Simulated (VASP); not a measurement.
Ti8Al8H (a cell with a defect), 17 atoms in the cell. The cell holds a defect, 17 atoms: a = 6.963 Å, b = 6.963 Å, c = 6.963 Å, α = 108.29°, β = 110.06°, γ = 110.06°.  This cell differs from its parent crystal: with an interstitial atom, then relaxed in part.

| Quantity | Value |
| --- | --- |
| Program | VASP 6.6.1 |
| Task | single point |
| Functional | PBE |
| Potentials or basis | VASP PAW PBE potentials, release 64 (Ti_sv, Al, H) |
| Cutoff | 520 eV |
| k mesh | 4 × 4 × 4, shifted |
| Occupations | gaussian, width 0.1 eV |
| Spin | no spin polarisation |
| Dipole correction | no |
| Further INCAR settings | LREAL = Auto; ALGO = Fast; EDIFF = 1e-07; NBANDS = 74 |

Potentials or basis: VASP PAW PBE potentials, release 64 (Ti_sv, Al, H).

Launch:

```console
$ cat potpaw_PBE.64/Ti_sv/POTCAR potpaw_PBE.64/Al/POTCAR potpaw_PBE.64/H/POTCAR > POTCAR
$ mpirun -np 1 vasp_std > vasp.out
```

Hardware: 1 thread of Intel(R) Xeon(R) 6975P-C (Granite Rapids), with other jobs on the host.

Problem. Estimate the wall time of this run.

Solution. It took 55 min on 1 thread of Intel(R) Xeon(R) 6975P-C (Granite Rapids), on a shared host, peak memory 0.64 GiB. Counts: scf iterations 67, k points 32.
